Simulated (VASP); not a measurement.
## InP: single point with PBE

InP:

```
In P
1.0
     0.00000    2.95379    2.95379
     2.95379    0.00000    2.95379
     2.95379    2.95379    0.00000
In P
1 1
Direct
  0.00000 0.00000 0.00000
  0.25000 0.25000 0.25000
```

```json
{"Program": "VASP 6.6.1", "Task": "single point", "Functional": "PBE", "Potentials or basis": "VASP PAW PBE potentials, release 64 (In_d, P)", "Cutoff": "500 eV", "k mesh": "10 × 10 × 10", "Occupations": "gaussian, width 0.01 eV", "Spin": "no spin polarisation", "Dipole correction": "no", "Further INCAR settings": "ALGO = Normal; EDIFF = 1e-06; NBANDS = 16"}
```

| Item | Value |
| --- | --- |
| Pressure | 1.6 GPa |
| Band gap on the k mesh | 0.58 eV, direct |

Levels at points of the mesh, in eV from the valence-band top:
```tsv
k point	band 5	band 6	band 7	band 8	band 9	band 10	band 11	band 12	band 13	band 14
(0.00, 0.00, 0.00)	-14.00	-11.36	0.00	0.00	0.00	0.58	4.09	4.09	4.09	8.47
(0.50, 0.00, 0.00)	-13.99	-9.71	-5.60	-0.94	-0.94	1.44	4.81	4.81	7.05	9.37
(0.50, 0.50, 0.00)	-13.97	-9.08	-5.65	-2.24	-2.24	1.80	2.27	9.07	9.44	9.44
```

Run time: 28 s on 1 thread of Intel(R) Xeon(R) Platinum 8375C CPU @ 2.90GHz (Ice Lake) (shared host), peak memory 0.19 GiB.

Caveat: spin-orbit coupling is left out, which moves the levels of the heavy elements.
